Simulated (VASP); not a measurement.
# Rb3Sr (Pm-3m) in VASP: a series of runs, part 2 of 2

VASP 6.6.1. Earlier steps stand in the parts before.

## (3) Relaxation of cell and atoms, revPBE

This run uses another cell than the first one, of 80.35 Å³/atom.

INCAR

```
ALGO = Normal ; EDIFF = 1E-7
EDIFFG = -0.03 ; ENCUT = 500
GGA = RE ; GGA_COMPAT = F
IBRION = 2 ; ISIF = 3
ISMEAR = 1 ; LASPH = T
LCHARG = F ; LREAL = F
LWAVE = F ; NELM = 120
NELMIN = 4 ; NSW = 60
PREC = Accurate ; SIGMA = 0.1
```

KPOINTS

```
k-points
0
Gamma
  3 3 3
```

POSCAR

```
Rb3Sr
1.0
    6.8500000000      0.0000000000      0.0000000000
    0.0000000000      6.8500000000      0.0000000000
    0.0000000000      0.0000000000      6.8500000000
Sr Rb
1 3
Direct
    0.0000000000      0.0000000000      0.0000000000
    0.0000000000      0.5000000000      0.5000000000
    0.5000000000      0.0000000000      0.5000000000
    0.5000000000      0.5000000000      0.0000000000
```

Potentials or basis: VASP PAW PBE potentials, release 64 (Sr_sv, Rb_sv).

Run with:

```bash
$ cat potpaw_PBE.64/Sr_sv/POTCAR potpaw_PBE.64/Rb_sv/POTCAR > POTCAR
$ mpirun -np 1 vasp_std > vasp.out
```

OUTCAR:

```text
EDIFF = 1E-7
   EDIFFG = -0.03
   ENCUT = 500
   GGA = RE
   IBRION = 2
   ISIF = 3
   ISMEAR = 1
   LASPH = T
   LREAL = F
   NELM = 120
   NELMIN = 4
   NSW = 60
   PREC = Accurate

 ion  position               nearest neighbor table
   1  0.000  0.000  0.000-   2 4.84   3 4.84   4 4.84   2 4.84   3 4.84   2 4.84   4 4.84   2 4.84
                             3 4.84   4 4.84   3 4.84   4 4.84
   2  0.000  0.500  0.500-   1 4.84   3 4.84   4 4.84   1 4.84   4 4.84   1 4.84   3 4.84   1 4.84
                             3 4.84   4 4.84   4 4.84   3 4.84
   3  0.500  0.000  0.500-   1 4.84   2 4.84   4 4.84   1 4.84   4 4.84   2 4.84   4 4.84   4 4.84
                             1 4.84   2 4.84   1 4.84   2 4.84
   4  0.500  0.500  0.000-   1 4.84   2 4.84   3 4.84   2 4.84   3 4.84   1 4.84   3 4.84   3 4.84
                             1 4.84   2 4.84   2 4.84   1 4.84

  LATTYP: Found a simple cubic cell.
 ALAT       =     6.8500000000
[... 173 lines left out ...]
  -------------------------------------------------------------------------------------
  Total        0.6603233      0.6603233      0.6603233      0.0000000      0.0000000      0.0000000
  in kB        3.2915125      3.2915125      3.2915125      0.0000000      0.0000000      0.0000000
  external PRESSURE =       3.2915125 kB  Pullay stress =       0.0000000 kB
[... 63 lines left out ...]
--------------------------------------- Ionic step        3  -------------------------------------------

 number of electron      37.0000000 magnetization

 Free energy of the ion-electron system (eV)
  ---------------------------------------------------
  ext. energy  EPLUGINS =         0.00000000
  ---------------------------------------------------
  free energy    TOTEN  =        -3.47188752 eV

  energy without entropy =       -3.46491774  energy(sigma->0) =       -3.46956426

 E-fermi :   0.1001     XC(G=0):  -5.5644

 val. band max:       -0.1334515392   @ k =   0.3333   0.3333   0.0000
 cond. band min:       0.1459510519   @ k =   0.3333   0.3333   0.3333
 fundamental gap:      0.2794025911
 Fermi energy:         0.1000727879

 k-point     1 :       0.0000    0.0000    0.0000
  band No.  band energies     occupation
      1     -37.7338      2.00000
      2     -28.5798      2.00000
      3     -28.5755      2.00000
      4     -28.5755      2.00000
      5     -19.6622      2.00000
      6     -19.6622      2.00000
[... 120 lines left out ...]
  FREE ENERGIE OF THE ION-ELECTRON SYSTEM (eV)
  ---------------------------------------------------
  free  energy   TOTEN  =        -3.4718875223 eV

  energy  without entropy=       -3.4649177399  energy(sigma->0) =       -3.46956426

 reached required accuracy - stopping structural energy minimisation
```

OSZICAR:

```text
N       E                     dE             d eps       ncg     rms          rms(c)
DAV:   1     0.279789235734E+03    0.27979E+03   -0.14418E+04   184   0.127E+03
DAV:   2     0.293842798833E+02   -0.25040E+03   -0.24845E+03   238   0.282E+02
DAV:   3    -0.223731168993E+01   -0.31622E+02   -0.31469E+02   276   0.841E+01
[... 36 lines left out ...]
DAV:  10    -0.347188605068E+01   -0.72965E-06   -0.90103E-07   218   0.467E-03    0.308E-03
DAV:  11    -0.347188683260E+01   -0.78192E-06   -0.36920E-07   192   0.430E-03    0.469E-03
DAV:  12    -0.347188727338E+01   -0.44078E-06   -0.42603E-08   136   0.119E-03    0.169E-03
DAV:  13    -0.347188750280E+01   -0.22941E-06   -0.25042E-08   142   0.820E-04    0.116E-04
DAV:  14    -0.347188752230E+01   -0.19504E-07   -0.79236E-09   142   0.348E-04
   3 F= -.34718875E+01 E0= -.34695643E+01  d E =-.252339E-01
```

It took 1.8 min on 1 thread of Intel Xeon 8481C, shared host; peak memory 0.36 GiB.

Results:

| Property | Result |
| --- | --- |
| Free energy | -3.4719 eV |
| Relaxed volume | 88.28 Å³/atom |
| Relaxed cell | a = 7.068 Å, b = 7.068 Å, c = 7.068 Å, α = 90.00°, β = 90.00°, γ = 90.00° |
| Space group after relaxing (to 0.1 Å) | Pm-3m (No. 221) |
| Energy gained by relaxing | 6.3 meV/atom |
| Ionic steps | 3 |
| Pressure after relaxing | 0.0 GPa |
| Band gap on the k mesh | zero (an odd number of electrons rules out a gap without spin polarisation) |

Step by step:
```csv
step,energy change (eV),largest force (eV/Å),pressure (GPa),volume (Å³)
1,0.0000,0.0000,0.33,321.42
2,-0.0133,0.0000,0.22,329.16
3,-0.0252,0.0000,-0.05,353.13
```

Final structure:
```cif
data_structure
_symmetry_space_group_name_H-M 'P 1'
_symmetry_Int_Tables_number 1
_cell_length_a 7.0682
_cell_length_b 7.0682
_cell_length_c 7.0682
_cell_angle_alpha 90.000
_cell_angle_beta 90.000
_cell_angle_gamma 90.000
_cell_volume 353.13
loop_
_atom_site_label
_atom_site_type_symbol
_atom_site_fract_x
_atom_site_fract_y
_atom_site_fract_z
_atom_site_occupancy
Sr1 Sr 0.00000 0.00000 0.00000 1
Rb1 Rb 0.00000 0.50000 0.50000 1
Rb2 Rb 0.50000 0.00000 0.50000 1
Rb3 Rb 0.50000 0.50000 0.00000 1
```

Caveat: the PAW data sets were made with another functional, which shifts forces and pressure a little.

## (4) Single point, revPBE

This run uses another cell than the first one, of 86.59 Å³/atom.

INCAR

```
PREC = Accurate
ENCUT = 500
EDIFF = 1E-6
ISMEAR = 1
SIGMA = 0.1
LREAL = False
LASPH = True
NELM = 120
ALGO = Normal
ISIF = 2
LWAVE = False
LCHARG = False
GGA = RE
NBANDS = 26
GGA_COMPAT = False
```

KPOINTS

```
regular mesh
0
Gamma
  3 3 3
```

POSCAR

```
Rb3Sr
1.0
    7.0228178068      0.0000000000      0.0000000000
    0.0000000000      7.0228178068      0.0000000000
    0.0000000000      0.0000000000      7.0228178068
Sr Rb
1 3
Direct
    0.0000000000      0.0000000000      0.0000000000
    0.0000000000      0.5000000000      0.5000000000
    0.5000000000      0.0000000000      0.5000000000
    0.5000000000      0.5000000000      0.0000000000
```

Run with:

```bash
$ cat potpaw_PBE.64/Sr_sv/POTCAR potpaw_PBE.64/Rb_sv/POTCAR > POTCAR
$ mpirun -np 1 vasp_std > vasp.out
```

It took 45 s on 1 thread of Intel Xeon 8481C, shared host; peak memory 0.4 GiB.

The run converged. Its results:

```
Free energy            : -3.4735 eV
Pressure               : 0.0 GPa
Band gap on the k mesh : zero (an odd number of electrons rules out a gap without spin polarisation)
```

Levels at points of the mesh, in eV from the Fermi level:
| k point | band 14 | band 15 | band 16 | band 17 | band 18 | band 19 | band 20 | band 21 | band 22 | band 23 |
| --- | --- | --- | --- | --- | --- | --- | --- | --- | --- | --- |
| (0.00, 0.00, 0.00) | -12.72 | -12.72 | -12.72 | -2.25 | 0.37 | 0.37 | 0.43 | 1.19 | 1.19 | 1.19 |

Caveat: the PAW data sets were made with another functional, which shifts forces and pressure a little.

## (5) Summary

| task | cell | gap on the mesh (eV) | pressure (GPa) |
| --- | --- | --- | --- |
| single point | a = 8.912 Å, 4 atoms, atomic positions A | none | 0.0 |
| relaxation of cell and atoms | relaxed from a = 6.850 Å, 4 atoms, atomic positions B | none | 0.0 |
| single point | a = 7.023 Å, 4 atoms, atomic positions B | none | 0.0 |

Alike in all rows: level revPBE; potentials or basis VASP PAW PBE potentials, release 64 (Sr_sv, Rb_sv); no spin polarisation; k mesh 3 × 3 × 3; cutoff (eV) 500; smearing methfessel-paxton 0.1 eV.

Caveats: the PAW data sets were made with another functional, which shifts forces and pressure a little.

Absolute energies hang on the potentials; compare differences alone.

The gap in the log of VASP goes by the Fermi energy; the results here count the filled bands.